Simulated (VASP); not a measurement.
# NiO in VASP: a series of runs, part 2 of 2

VASP 6.6.1. Earlier steps stand in the parts before.

## (3) Single point, PBE, collinear spin, ferromagnetic start (9.75 Å³/atom)

This run uses another cell than the first one, of 9.75 Å³/atom.

The input, INCAR:

```
SYSTEM = NiO
PREC     = Accurate       ! precision mode
ENCUT    = 520            ! plane-wave cutoff, eV
EDIFF    = 1E-7           ! SCF threshold, eV
ISMEAR   = -1             ! smearing method
SIGMA    = 0.05           ! smearing width, eV
LREAL    = .False.        ! projectors in reciprocal space
LASPH    = .True.         ! aspherical terms in the spheres
NELM     = 150            ! most SCF steps
ALGO     = Normal         ! electronic algorithm
ISIF     = 2              ! what is computed and relaxed
LWAVE    = .False.        ! write WAVECAR
LCHARG   = .False.        ! write CHGCAR
ISPIN    = 2              ! spin polarisation
MAGMOM   = 2 0            ! initial moments
LORBIT   = 11             ! projections on sites
LMAXMIX  = 4              ! l up to which the mixer works
GGA      = PE             ! functional
NBANDS   = 19             ! bands
```

The input, KPOINTS:

```
Automatic mesh
0
Gamma
  19 19 19
  0 0 0
```

The input, POSCAR:

```
NiO
1.0
    0.0000000000      2.1361194514      2.1361194514
    2.1361194514      0.0000000000      2.1361194514
    2.1361194514      2.1361194514      0.0000000000
Ni O
1 1
Direct
    0.0000000000      0.0000000000      0.0000000000
    0.5000000000      0.5000000000      0.5000000000
```

Potentials or basis: VASP PAW PBE potentials, release 64 (Ni, O).

Run with:

```bash
cat potpaw_PBE.64/Ni/POTCAR potpaw_PBE.64/O/POTCAR > POTCAR
mpirun -np 1 vasp_std > vasp.out
```

OUTCAR:

```text
SYSTEM = NiO
   PREC = Accurate
   ENCUT = 520
   EDIFF = 1E-7
   ISMEAR = -1
   LREAL = .False.
   LASPH = .True.
   NELM = 150
   ISIF = 2
   ISPIN = 2
   LORBIT = 11
   GGA = PE

 ion  position               nearest neighbor table
   1  0.000  0.000  0.000-   2 2.14   2 2.14   2 2.14   2 2.14   2 2.14   2 2.14
   2  0.500  0.500  0.500-   1 2.14   1 2.14   1 2.14   1 2.14   1 2.14   1 2.14

  LATTYP: Found a face centered cubic cell.
 ALAT       =     4.2722389028

  Lattice vectors:

 A1 = (   0.0000000000,   2.1361194514,   2.1361194514)
 A2 = (   2.1361194514,   0.0000000000,   2.1361194514)
 A3 = (   2.1361194514,   2.1361194514,   0.0000000000)
[... 1268 lines left out ...]

 VOLUME and BASIS-vectors are now :
 -----------------------------------------------------------------------------
  energy-cutoff  :      520.00
  volume of cell :       19.49
      direct lattice vectors                 reciprocal lattice vectors
     0.000000000  2.136119451  2.136119451    -0.234069307  0.234069307  0.234069307
     2.136119451  0.000000000  2.136119451     0.234069307 -0.234069307  0.234069307
     2.136119451  2.136119451  0.000000000     0.234069307  0.234069307 -0.234069307

 POSITION                                       TOTAL-FORCE (eV/Angst)
 -----------------------------------------------------------------------------------
      0.00000      0.00000      0.00000         0.000000      0.000000      0.000000
      2.13612      2.13612      2.13612         0.000000      0.000000      0.000000
 -----------------------------------------------------------------------------------
    total drift:                                0.000000     -0.000000     -0.000000

  FREE ENERGIE OF THE ION-ELECTRON SYSTEM (eV)
  ---------------------------------------------------
  free  energy   TOTEN  =       -11.4677369937 eV

  energy  without entropy=      -11.4593644021  energy(sigma->0) =      -11.46355070

 total charge

# of ion       s       p       d       tot
------------------------------------------
    1        0.312   0.356   8.197   8.865
    2        1.556   3.392   0.000   4.949
--------------------------------------------------
tot          1.868   3.749   8.197  13.814

 magnetization (x)

# of ion       s       p       d       tot
------------------------------------------
    1        0.011   0.014   1.485   1.510
    2        0.026   0.263   0.000   0.289
--------------------------------------------------
tot          0.037   0.276   1.485   1.798
```

stdout:

```text
POSCAR found type information on POSCAR NiO
 POSCAR found :  2 types and       2 ions
 scaLAPACK will be used
 LDA part: xc-table for (Slater+PW92), standard interpolation
 POSCAR, INCAR and KPOINTS ok, starting setup
 FFT: planning ... GRIDC
 FFT: planning ... GRID_SOFT
 FFT: planning ... GRID
 WAVECAR not read
 entering main loop
```

Wall time 71 s (1 thread of Intel Xeon 6975P-C (Granite Rapids), shared host); peak memory 0.24 GiB.

Results:

```
Free energy                                           : -11.4677 eV
Pressure                                              : -6.6 GPa
Net moment                                            : 1.85 μB per cell
Site moments                                          : Ni +1.51; O +0.29 μB
Valence electrons inside the program's atomic spheres : Ni 8.87; O 4.95
```

Levels at points of the mesh, in eV from the Fermi level:
Spin up:
```tsv
k point	band 6	band 7	band 8	band 9	band 10	band 11	band 12	band 13
(0.00, 0.00, 0.00)	-2.66	-2.51	-2.51	-2.51	1.23	17.68	18.46	18.46
```
Spin down:
| k point | band 5 | band 6 | band 7 | band 8 | band 9 | band 10 |
| --- | --- | --- | --- | --- | --- | --- |
| (0.00, 0.00, 0.00) | -1.66 | -1.66 | -1.66 | -0.41 | -0.41 | 1.59 |

Caveat: the cell stands under tension; a cell with one magnetic atom can't hold antiferromagnetic order, which such compounds often take; semilocal functionals often make such compounds metallic where correlation or magnetic order opens a gap, which also shifts bond lengths.

## (4) Single point, PBE, collinear spin, ferromagnetic start (z stretched by -3 %, then relaxed in part)

The input, INCAR:

```
SYSTEM = NiO
PREC = Accurate
ENCUT = 520
EDIFF = 1E-7
ISMEAR = -1
SIGMA = 0.05
LREAL = .FALSE.
LASPH = .TRUE.
NELM = 150
ALGO = Normal
ISIF = 2
LWAVE = .FALSE.
LCHARG = .TRUE.
ISPIN = 2
MAGMOM = 2 0
LORBIT = 11
LMAXMIX = 4
GGA = PE
LELF = .TRUE.
LVHAR = .TRUE.
NBANDS = 19
```

The input, KPOINTS:

```
Automatic mesh
0
G
  19 19 19
  0 0 0
```

The input, POSCAR:

```
NiO
1.0
    0.0000000000      2.0950300000      2.0321791000
    2.0950300000      0.0000000000      2.0321791000
    2.0950300000      2.0950300000      0.0000000000
Ni O
1 1
Direct
    0.0000000000      0.0000000000      0.0000000000
    0.5000000000      0.5000000000      0.5000000000
```

Potentials or basis: VASP PAW PBE potentials, release 64 (Ni, O).

Run with:

```bash
cat potpaw_PBE.64/Ni/POTCAR potpaw_PBE.64/O/POTCAR > POTCAR
mpirun -np 1 vasp_std > vasp.out
```

OUTCAR:

```text
SYSTEM = NiO
   PREC = Accurate
   ENCUT = 520
   EDIFF = 1E-7
   ISMEAR = -1
   LREAL = .FALSE.
   LASPH = .TRUE.
   NELM = 150
   ISIF = 2
   ISPIN = 2
   LORBIT = 11
   GGA = PE

 ion  position               nearest neighbor table
   1  0.000  0.000  0.000-   2 2.03   2 2.03   2 2.10   2 2.10   2 2.10   2 2.10
   2  0.500  0.500  0.500-   1 2.03   1 2.03   1 2.10   1 2.10   1 2.10   1 2.10

  LATTYP: Found a body centered tetragonal cell.
 ALAT       =     2.9628198396
 C/A-ratio  =     1.3717871555

  Lattice vectors:

 A1 = (   0.0000000000,  -2.0950300000,  -2.0321791000)
 A2 = (   0.0000000000,   2.0950300000,  -2.0321791000)
[... 1271 lines left out ...]
 VOLUME and BASIS-vectors are now :
 -----------------------------------------------------------------------------
  energy-cutoff  :      520.00
  volume of cell :       17.84
      direct lattice vectors                 reciprocal lattice vectors
     0.000000000  2.095030000  2.032179100    -0.238660067  0.238660067  0.246041306
     2.095030000  0.000000000  2.032179100     0.238660067 -0.238660067  0.246041306
     2.095030000  2.095030000  0.000000000     0.238660067  0.238660067 -0.246041306

 POSITION                                       TOTAL-FORCE (eV/Angst)
 -----------------------------------------------------------------------------------
      0.00000      0.00000      0.00000         0.000000     -0.000000      0.000000
      2.09503      2.09503      2.03218        -0.000000      0.000000     -0.000000
 -----------------------------------------------------------------------------------
    total drift:                                0.000000     -0.000000     -0.000000

  FREE ENERGIE OF THE ION-ELECTRON SYSTEM (eV)
  ---------------------------------------------------
  free  energy   TOTEN  =       -11.4563612292 eV

  energy  without entropy=      -11.4459714151  energy(sigma->0) =      -11.45116632

 total charge

# of ion       s       p       d       tot
------------------------------------------
    1        0.339   0.421   8.275   9.036
    2        1.558   3.429   0.000   4.987
--------------------------------------------------
tot          1.897   3.850   8.275  14.022

 magnetization (x)

# of ion       s       p       d       tot
------------------------------------------
    1        0.012   0.015   1.315   1.342
    2        0.028   0.211   0.000   0.239
--------------------------------------------------
tot          0.039   0.226   1.315   1.581
```

stdout:

```text
POSCAR found type information on POSCAR NiO
 POSCAR found :  2 types and       2 ions
 scaLAPACK will be used
 LDA part: xc-table for (Slater+PW92), standard interpolation
 POSCAR, INCAR and KPOINTS ok, starting setup
 FFT: planning ... GRIDC
 FFT: planning ... GRID_SOFT
 FFT: planning ... GRID
 WAVECAR not read
 entering main loop
```

Run time: 2.3 min. Hardware: 1 thread of Intel Xeon 6975P-C (Granite Rapids), shared host; peak memory 0.39 GiB.

What came out:

* Free energy: -11.4564 eV
* Pressure: 8.8 GPa
* Net moment: 1.62 μB per cell
* Site moments: Ni +1.34; O +0.24 μB
* Valence electrons inside the program's atomic spheres: Ni 9.04; O 4.99

Levels at points of the mesh, in eV from the Fermi level:
Spin up:
| k point | band 5 | band 6 | band 7 | band 8 | band 9 | band 10 | band 11 | band 12 | band 13 | band 14 |
| --- | --- | --- | --- | --- | --- | --- | --- | --- | --- | --- |
| (0.00, 0.00, 0.00) | -3.10 | -3.08 | -2.72 | -2.72 | -2.57 | 1.63 | 17.89 | 19.05 | 19.05 | 19.11 |
Spin down:
```tsv
k point	band 3	band 4	band 5	band 6	band 7	band 8	band 9	band 10	band 11	band 12
(0.00, 0.00, 0.00)	-2.64	-2.64	-1.96	-1.96	-1.82	-0.74	-0.74	1.97	17.84	19.26
```

Caveat: the cell differs from its parent crystal (z stretched by -3 %, then relaxed in part); the cell stands under pressure; a cell with one magnetic atom can't hold antiferromagnetic order, which such compounds often take; semilocal functionals often make such compounds metallic where correlation or magnetic order opens a gap, which also shifts bond lengths.

## (5) Overview

| task | cell | gap on the mesh (eV) | pressure (GPa) | moment (μB) |
| --- | --- | --- | --- | --- |
| relaxation of the atoms | atoms relaxed from a = 3.008, b = 3.008, c = 2.963 Å, angles 60.5, 60.5, 59.0°, 2 atoms | none | -2.3 | 1.78 |
| single point | a = 3.021 Å, angles 60.0°, 2 atoms | none | -6.6 | 1.85 |
| single point | a = 2.919, b = 2.919, c = 2.963 Å, angles 59.5, 59.5, 61.0°, 2 atoms | none | 8.8 | 1.62 |

Alike in all rows: level PBE; potentials or basis VASP PAW PBE potentials, release 64 (Ni, O); spin collinear, ferromagnetic start; k mesh 19 × 19 × 19; cutoff (eV) 520; smearing fermi-dirac 0.05 eV.

Caveats: a cell with one magnetic atom can't hold antiferromagnetic order, which such compounds often take; semilocal functionals often make such compounds metallic where correlation or magnetic order opens a gap, which also shifts bond lengths; the cell stands under tension (at least some runs); the cell stands under pressure (at least some runs).

Total energies depend on the potentials used, so only differences within one code and one set of settings carry meaning.
